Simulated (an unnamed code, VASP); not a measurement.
## One calculation of B12W, two programs

INCAR

```
PREC = Accurate ; ENCUT = 600
EDIFF = 1E-6 ; ISMEAR = 0
SIGMA = 0.1 ; LREAL = False
LASPH = True ; NELM = 100
ALGO = Normal ; ISIF = 3
LWAVE = False ; LCHARG = False
GGA = PE ; IBRION = 2
NSW = 90 ; EDIFFG = -0.04
```

The input KPOINTS:

```
regular mesh
0
Gamma
  4 4 4
```

POSCAR

```
B12W
1.0
    0.0000000000      3.5622974400      3.5622974400
    3.5622974400      0.0000000000      3.5622974400
    3.5622974400      3.5622974400      0.0000000000
B W
12 1
Direct
    0.0882657700      0.4117342300      0.4117342300
    0.4117342300      0.0882657700      0.0882657700
    0.4117342300      0.0882657700      0.4117342300
    0.0882657700      0.4117342300      0.0882657700
    0.4117342300      0.4117342300      0.0882657700
    0.0882657700      0.0882657700      0.4117342300
    0.9117342300      0.5882657700      0.5882657700
    0.5882657700      0.9117342300      0.9117342300
    0.5882657700      0.9117342300      0.5882657700
    0.9117342300      0.5882657700      0.9117342300
    0.5882657700      0.5882657700      0.9117342300
    0.9117342300      0.9117342300      0.5882657700
    0.0000000000      0.0000000000      0.0000000000
```

Input for the unnamed code:

```yaml
crystal:
  lattice:
    - [0.0, 3.56229744, 3.56229744]
    - [3.56229744, 0.0, 3.56229744]
    - [3.56229744, 3.56229744, 0.0]
  atoms:
    - { symbol: B, position: [0.08826577, 0.41173423, 0.41173423] }
    - { symbol: B, position: [0.41173423, 0.08826577, 0.08826577] }
    - { symbol: B, position: [0.41173423, 0.08826577, 0.41173423] }
    - { symbol: B, position: [0.08826577, 0.41173423, 0.08826577] }
    - { symbol: B, position: [0.41173423, 0.41173423, 0.08826577] }
    - { symbol: B, position: [0.08826577, 0.08826577, 0.41173423] }
    - { symbol: B, position: [0.91173423, 0.58826577, 0.58826577] }
    - { symbol: B, position: [0.58826577, 0.91173423, 0.91173423] }
    - { symbol: B, position: [0.58826577, 0.91173423, 0.58826577] }
    - { symbol: B, position: [0.91173423, 0.58826577, 0.91173423] }
    - { symbol: B, position: [0.58826577, 0.58826577, 0.91173423] }
    - { symbol: B, position: [0.91173423, 0.91173423, 0.58826577] }
    - { symbol: W, position: [0.0, 0.0, 0.0] }
basis:
  ecutwfc: 420
kpoints:
  mp_grid: { grid: [4, 4, 4] }
hamiltonian:
  xc: pbe
scf:
  occupations: { method: gaussian, width: 0.1 }
  lower_state_search: "off"
output:
  forces: true
  stress: true
  eigenvalues: true
relax:
  adjacent_minimum: "off"
  f_tol: 0.04
  max_steps: 70
  cell: { stress_tol: 0.4 }
```

Alike in both runs: task relaxation of cell and atoms; functional PBE; k mesh 4 × 4 × 4; occupations gaussian, width 0.1 eV; no spin polarisation.

|  | VASP | unnamed code |
| --- | --- | --- |
| version | VASP 6.6.1 | unnamed code |
| potentials or method | VASP PAW PBE potentials, release 64 (B, W_sv) | scalar-relativistic, plane waves, PAW |
| plane-wave cutoff (eV) | 600 | 420 |
| valence electrons in the cell | 50 | 50 |

|  | VASP | unnamed code | unnamed code less VASP |
| --- | --- | --- | --- |
| gap on the k mesh at the Fermi level, each at its own relaxed structure (eV) | none | none | - |
| relaxed volume (Å³/atom) | 10.27 | 10.25 | -0.017 |
| relaxed length of the cell vector where the two differ most in proportion (Å) | 5.737 | 5.734 | -0.0031 |

A gap of «none» marks a metal or a gap that the smearing closes.

The k mesh is coarse, so the values compare programs but aren't converged. Spin-orbit coupling is off throughout. Noted on VASP's run: the volume moved by over 15 %.

Time and hardware:

- unnamed code: 38 s of wall time on 1 thread of an Intel Xeon at 2.7 GHz, started by `dft run input.yaml --threads 1 --pin off --max-ram 2560MiB --backend cpu --events-out ev --progress --plain --runs-dir out`.

Each run was timed once on a shared host, so it is rough. The unnamed code's time covers its whole relaxation, of 9 steps. The unnamed code was a development build.
